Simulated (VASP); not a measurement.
# BeB2N (C2/m) in VASP: a series of runs, part 2 of 3

VASP 6.6.1.

### 3 Single point, PBE

This run uses another cell than the first one, of 7.89 Å³/atom, 1.056 times its volume.

Input file INCAR:

```
SYSTEM = BeB2N
ALGO     = Normal         ! electronic algorithm
EDIFF    = 1E-7           ! SCF threshold, eV
ENCUT    = 520            ! plane-wave cutoff, eV
GGA      = PE             ! functional
ISIF     = 2              ! what is computed and relaxed
ISMEAR   = 0              ! smearing method
LASPH    = .TRUE.         ! aspherical terms in the spheres
LCHARG   = .TRUE.         ! write CHGCAR
LELF     = .TRUE.         ! ELF
LREAL    = .FALSE.        ! projectors in reciprocal space
LVHAR    = .TRUE.       
LWAVE    = .FALSE.        ! write WAVECAR
NBANDS   = 14             ! bands
NELM     = 100            ! most SCF steps
PREC     = Accurate       ! precision mode
SIGMA    = 0.1            ! smearing width, eV
```

Input file KPOINTS:

```
k-points
0
G
  8 8 4
  0 0 0
```

Input file POSCAR:

```
BeB2N
1.0
    1.8999719500     -1.5224041700      0.0000000000
    1.8999719500      1.5224041700      0.0000000000
   -1.1428017700      0.0000000000      5.4551644100
Be B N
1 2 1
Direct
    0.0000000000      0.0000000000      0.0000000000
    0.0000000000      0.5000000000      0.5000000000
    0.5000000000      0.0000000000      0.5000000000
    0.5000000000      0.5000000000      0.5000000000
```

Potentials or basis: VASP PAW PBE potentials, release 64 (Be, B, N).

On the command line:

```sh
> cat potpaw_PBE.64/Be/POTCAR potpaw_PBE.64/B/POTCAR potpaw_PBE.64/N/POTCAR > POTCAR
> mpirun -np 1 vasp_std > vasp.out
```

OUTCAR:

```text
SYSTEM = BeB2N
   EDIFF = 1E-7
   ENCUT = 520
   GGA = PE
   ISIF = 2
   ISMEAR = 0
   LASPH = .TRUE.
   LREAL = .FALSE.
   NELM = 100
   PREC = Accurate

 ion  position               nearest neighbor table
   1  0.000  0.000  0.000-
   2  0.000  0.500  0.500-   4 1.22   4 1.22   3 1.52   3 1.52   3 1.90   3 1.90
   3  0.500  0.000  0.500-   4 1.22   4 1.22   2 1.52   2 1.52   2 1.90   2 1.90
   4  0.500  0.500  0.500-   2 1.22   3 1.22   3 1.22   2 1.22

  LATTYP: Found a base centered monoclinic cell.
 ALAT       =     3.7999439000
 B/A-ratio  =     0.8012771820
 C/A-ratio  =     1.4667537194
 COS(beta)  =    -0.2050390218

  Lattice vectors:

 A1 = (   1.8999719500,  -1.5224041700,   0.0000000000)
 A2 = (   1.8999719500,   1.5224041700,   0.0000000000)
 A3 = (  -1.1428017700,   0.0000000000,   5.4551644100)

Analysis of symmetry for initial positions (statically):
=====================================================================
 Subroutine PRICEL returns:
 Original cell was already a primitive cell.

 Routine SETGRP: Setting up the symmetry group for a
 base centered monoclinic supercell.

 Subroutine GETGRP returns: Found  4 space group operations
 (whereof  4 operations were pure point group operations)
 out of a pool of  4 trial point group operations.

The static configuration has the point symmetry C_2h.

Analysis of symmetry for dynamics (positions and initial velocities):
=====================================================================
 Subroutine PRICEL returns:
 Original cell was already a primitive cell.

 Routine SETGRP: Setting up the symmetry group for a
 base centered monoclinic supercell.

 Subroutine GETGRP returns: Found  4 space group operations
 (whereof  4 operations were pure point group operations)
 out of a pool of  4 trial point group operations.

The dynamic configuration has the point symmetry C_2h.

[... 126 lines left out ...]
   LORBIT       =      0    0 simple, 1 ext, 2 COOP (PROOUT), +10 PAW based schemes
   GGA     = PE    functional components
   LHFCALC =     F    Hartree Fock is set to
   AEXX    =    0.0000 exact exchange contribution
   IVDW    =     0    specifies the selected vdW correction
   LEPSILON=     F    determine dielectric tensor
   LRPA    =     F    only Hartree local field effects (RPA)
 non-spin polarized calculation
 Gauss-broadening in eV      SIGMA  =   0.10
  energy-cutoff  :      520.00
  volume of cell :       31.56
 maximum number of plane-waves:       865
   NGX =  9   NGY =  9   NGZ = 21

 number of electron      12.9999996 magnetization

 Free energy of the ion-electron system (eV)
  ---------------------------------------------------
  ext. energy  EPLUGINS =         0.00000000
  ---------------------------------------------------
  free energy    TOTEN  =       -11.90337664 eV

  energy without entropy =      -11.89859700  energy(sigma->0) =      -11.90098682

 E-fermi :   6.7898     XC(G=0): -10.7068

 val. band max:        6.7514782175   @ k =  -0.3750   0.3750   0.5000
 cond. band min:       6.8083645529   @ k =  -0.1250  -0.1250   0.2500
 fundamental gap:      0.0568863354
 Fermi energy:         6.7897864510

 k-point     1 :       0.0000    0.0000    0.0000
  band No.  band energies     occupation
      1     -19.7523      2.00000
      2     -10.7035      2.00000
      3      -7.5827      2.00000
      4      -7.2203      2.00000
      5       0.4542      2.00000
      6       6.8989      0.12270
      7       7.2190      0.00000
      8       9.0973      0.00000
      9      15.2878      0.00000
     10      15.3343      0.00000
     11      15.6629      0.00000
     12      16.5104      0.00000
     13      18.9613      0.00000
     14      19.8657      0.00000
[... 377 lines left out ...]
      1     -19.2976      2.00000
      2     -11.0563      2.00000
      3      -8.1916      2.00000
      4      -5.9947      2.00000
      5       2.3752      2.00000
      6       6.0947      2.00000
      7       7.0962      0.00001
      8       8.7880      0.00000
      9      10.6016      0.00000
     10      12.6552      0.00000
     11      14.7790      0.00000
     12      17.3924      0.00000
     13      19.0988      0.00000
     14      19.6474      0.00000

 [... further k-points ...]
[... 5 lines left out ...]
  --------------------------------------------------------------------------------------
  -------------------------------------------------------------------------------------
  Total       45.0725989     38.3754612      0.1859999      0.0000000      0.0000000      0.6484493
  in kB     2288.2748579   1948.2702372      9.4429615      0.0000000      0.0000000     32.9208923
  external PRESSURE =    1415.3293522 kB  Pullay stress =       0.0000000 kB

 VOLUME and BASIS-vectors are now :
 -----------------------------------------------------------------------------
  energy-cutoff  :      520.00
  volume of cell :       31.56
      direct lattice vectors                 reciprocal lattice vectors
     1.899971950 -1.522404170  0.000000000     0.263161780 -0.328427897  0.055129731
     1.899971950  1.522404170  0.000000000     0.263161780  0.328427897  0.055129731
    -1.142801770  0.000000000  5.455164410     0.000000000  0.000000000  0.183312532

 POSITION                                       TOTAL-FORCE (eV/Angst)
 -----------------------------------------------------------------------------------
      0.00000      0.00000      0.00000         0.000000      0.000000      0.000000
      0.37859      0.76120      2.72758         0.000000     -0.000000      0.000000
      0.37859     -0.76120      2.72758         0.000000      0.000000      0.000000
      1.32857      0.00000      2.72758        -0.000000     -0.000000      0.000000
 -----------------------------------------------------------------------------------
    total drift:                               -0.000000     -0.000000     -0.000000

  FREE ENERGIE OF THE ION-ELECTRON SYSTEM (eV)
  ---------------------------------------------------
  free  energy   TOTEN  =       -11.9033766367 eV

  energy  without entropy=      -11.8985969977  energy(sigma->0) =      -11.90098682
```

OSZICAR:

```text
N       E                     dE             d eps       ncg     rms          rms(c)
DAV:   1     0.560142890383E+02    0.56014E+02   -0.67185E+03  2200   0.818E+02
DAV:   2    -0.150844081284E+02   -0.71099E+02   -0.66069E+02  2930   0.217E+02
DAV:   3    -0.178050207755E+02   -0.27206E+01   -0.26875E+01  2814   0.411E+01
DAV:   4    -0.178268615928E+02   -0.21841E-01   -0.21832E-01  2644   0.423E+00
DAV:   5    -0.178271340305E+02   -0.27244E-03   -0.27243E-03  2862   0.428E-01    0.144E+01
DAV:   6    -0.126279546746E+02    0.51992E+01   -0.26081E+01  2708   0.259E+01    0.655E+00
DAV:   7    -0.120602894900E+02    0.56767E+00   -0.18347E+00  2418   0.700E+00    0.440E+00
DAV:   8    -0.119102920297E+02    0.15000E+00   -0.19843E-01  2736   0.296E+00    0.150E+00
DAV:   9    -0.119036997683E+02    0.65923E-02   -0.21860E-02  2796   0.104E+00    0.279E-01
DAV:  10    -0.119034210805E+02    0.27869E-03   -0.20633E-03  2484   0.296E-01    0.333E-02
DAV:  11    -0.119033748761E+02    0.46204E-04   -0.14279E-04  2516   0.675E-02    0.230E-02
DAV:  12    -0.119033780060E+02   -0.31300E-05   -0.15888E-05  2880   0.278E-02    0.548E-03
DAV:  13    -0.119033766318E+02    0.13743E-05   -0.42929E-06  2730   0.115E-02    0.115E-03
DAV:  14    -0.119033766367E+02   -0.49367E-08   -0.25253E-07  2374   0.356E-03
   1 F= -.11903377E+02 E0= -.11900987E+02  d E =-.477964E-02
```

stdout:

```text
POSCAR found type information on POSCAR BeB N
 POSCAR found :  3 types and       4 ions
 scaLAPACK will be used
 LDA part: xc-table for (Slater+PW92), standard interpolation
 POSCAR, INCAR and KPOINTS ok, starting setup
 FFT: planning ... GRIDC
 FFT: planning ... GRID_SOFT
 FFT: planning ... GRID
 WAVECAR not read
 entering main loop
```

Run time: 49 s. Hardware: 1 thread of AMD EPYC 7R13, shared host; peak memory 0.13 GiB.

What came out:

```yaml
Free_energy: -11.9034 eV
Pressure: 141.5 GPa
```

Stress tensor (GPa, compression positive):
```
228.83   0.00   3.29
  0.00 194.83   0.00
  3.29   0.00   0.94
```

Levels at points of the mesh, in eV from the Fermi level:
```
           k point  band 2  band 3  band 4  band 5  band 6  band 7  band 8  band 9  band 10  band 11
(0.00, 0.00, 0.00)  -17.49  -14.37  -14.01   -6.34    0.11    0.43    2.31    8.50     8.54     8.87
(0.50, 0.00, 0.00)  -18.78  -14.90  -10.64   -3.74   -1.77   -0.48    0.21    3.63     5.43     7.08
(0.50, 0.50, 0.00)  -16.93  -12.96  -11.22   -7.75   -3.07    0.42    2.96    4.58     5.13     5.61
(0.00, 0.00, 0.50)  -17.49  -14.37  -14.09   -5.25   -2.67    2.00    2.30    6.55     9.03     9.52
(0.50, 0.00, 0.50)  -18.78  -14.90  -10.68   -3.78   -1.48   -0.79    1.88    2.29     4.74     6.25
(0.50, 0.50, 0.50)  -16.93  -12.96  -11.22   -7.74   -3.17    0.72    2.35    4.19     5.84     7.42
```

[end of part 2 of 3]
